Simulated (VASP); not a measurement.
Write the native input for VASP 6.6.1 that does the following.

| Property | Result |
| --- | --- |
| Task | relaxation of cell and atoms |
| Functional | PBE |
| Potentials or basis | VASP PAW PBE potentials, release 64 (Ta_pv, As) |
| Cutoff | 600 eV |
| k mesh | 6 × 6 × 6 |
| Occupations | gaussian, width 0.1 eV |
| Spin | no spin polarisation |
| Dipole correction | no |
| Further INCAR settings | ALGO = Normal; EDIFF = 1e-06; IBRION = 2; EDIFFG = -0.01; NSW = 100; ISIF = 3 |

The structure of TaAs3 lies in POSCAR:

```
TaAs3
1.0
    3.9302999504      2.2691597343      2.8101853876
   -3.9302999504      2.2691597343      2.8101853876
    0.0000000000     -4.5383194687      2.8101853876
Ta As
2 6
Direct
    0.1687370903      0.1687370903      0.1687370903
    0.8312629097      0.8312629097      0.8312629097
    0.7639016260      0.3270711609      0.7639016260
    0.7639016260      0.7639016260      0.3270711609
    0.3270711609      0.7639016260      0.7639016260
    0.2360983740      0.6729288391      0.2360983740
    0.6729288391      0.2360983740      0.2360983740
    0.2360983740      0.2360983740      0.6729288391
```

These files were run (other wordings do the same):

INCAR

```
SYSTEM = TaAs3
  PREC = Accurate
  ENCUT = 600
  EDIFF = 1E-6
  ISMEAR = 0
  SIGMA = 0.1
  LREAL = .FALSE.
  LASPH = .TRUE.
  NELM = 60
  ALGO = Normal
  ISIF = 3
  LWAVE = .FALSE.
  LCHARG = .FALSE.
  GGA = PE
  IBRION = 2
  NSW = 100
  EDIFFG = -0.01
```

KPOINTS

```
regular mesh
0
G
  6 6 6
  0 0 0
```

Potentials or basis: VASP PAW PBE potentials, release 64 (Ta_pv, As).

The run is started by

```console
$ cat potpaw_PBE.64/Ta_pv/POTCAR potpaw_PBE.64/As/POTCAR > POTCAR
$ mpirun -np 1 vasp_std > vasp.out
```

Results of the run:

```
Relaxed volume                        : 19.27 Å³/atom
Relaxed cell                          : a = 5.373 Å, b = 5.373 Å, c = 5.373 Å, α = 93.55°, β = 93.55°, γ = 93.55°
Space group after relaxing (to 0.1 Å) : R-3m (No. 166)
Energy gained by relaxing             : 10.8 meV/atom
Ionic steps                           : 21
Pressure after relaxing               : 0.0 GPa
Largest force after relaxing          : 0.007 eV/Å
Band gap on the k mesh                : zero (bands 26 and 27 overlap by 1.15 eV)
```

Caveat: spin-orbit coupling is left out, which moves the levels of the heavy elements.

Wall time 26 min on 1 thread of Intel(R) Xeon(R) 6975P-C (Granite Rapids), on a shared host, peak memory 0.44 GiB.
